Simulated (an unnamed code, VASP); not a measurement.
**One calculation of CaF2, two programs**

Contents of INCAR:

```
  PREC = Accurate
  ENCUT = 600
  EDIFF = 1E-6
  ISMEAR = 0
  SIGMA = 0.05
  LREAL = False
  LASPH = True
  NELM = 120
  ALGO = Normal
  ISIF = 2
  LWAVE = False
  LCHARG = False
  GGA = PE
  NBANDS = 19
  GGA_COMPAT = False
```

Contents of KPOINTS:

```
regular mesh
0
Gamma
  8 8 8
```

File POSCAR:

```
CaF2
1.0
    0.0000000000      2.9497500000      2.5127500000
    2.9497500000      0.0000000000      2.5127500000
    2.9497500000      2.9497500000      0.0000000000
Ca F
1 2
Direct
    0.0000000000      0.0000000000      0.0000000000
    0.2500000000      0.2500000000      0.2500000000
    0.7500000000      0.7500000000      0.7500000000
```

Input for the unnamed code:

```yaml
crystal:
  lattice:
    - [0.0, 2.94975, 2.51275]
    - [2.94975, 0.0, 2.51275]
    - [2.94975, 2.94975, 0.0]
  atoms:
    - { symbol: Ca, position: [0.0, 0.0, 0.0] }
    - { symbol: F, position: [0.25, 0.25, 0.25] }
    - { symbol: F, position: [0.75, 0.75, 0.75] }
basis:
  ecutwfc: 420
kpoints:
  mp_grid: { grid: [8, 8, 8] }
hamiltonian:
  xc: pbe
scf:
  occupations: { method: gaussian, width: 0.05 }
output:
  forces: true
  stress: true
  eigenvalues: true
```

Change from the starting cell: strain +0.080 along x and y, -0.080 along z, atoms carried along.

Alike in both runs: task single point; functional PBE; k mesh 8 × 8 × 8; occupations gaussian, width 0.05 eV; no spin polarisation.

```csv
,VASP,unnamed code
version,VASP 6.6.1,unnamed code
potentials or method,"VASP PAW PBE potentials, release 64 (Ca_sv, F), cutoff 600 eV","scalar-relativistic, plane waves, PAW"
valence electrons in the cell,24,24
```

The unnamed code gave:

| Property | Result |
| --- | --- |
| gap on the k mesh at the Fermi level (eV) | 5.82 |
| least direct gap on the mesh (eV) | 5.96 |
| pressure (GPa) | -2.9 |
| traceless stress, the component that is largest in VASP (GPa) | 12.03 |

Task: Estimate VASP's values.

Result: gap on the k mesh at the Fermi level (eV): 5.80; least direct gap on the mesh (eV): 5.94; pressure (GPa): -2.8; traceless stress, the component that is largest in VASP (GPa): 11.97.

Run times:

- unnamed code: 3.2 s of wall time on 1 thread (processor not recorded), started by `dft run input.yaml --threads 1 --pin off --max-ram 1228MiB --backend cpu --events-out ev --progress --plain --runs-dir out`.

Each time is that of a single run on a host shared with other jobs, which can slow it. A run may also have computed things that aren't shown. The unnamed code was a development build. These times show the scale of the cost.
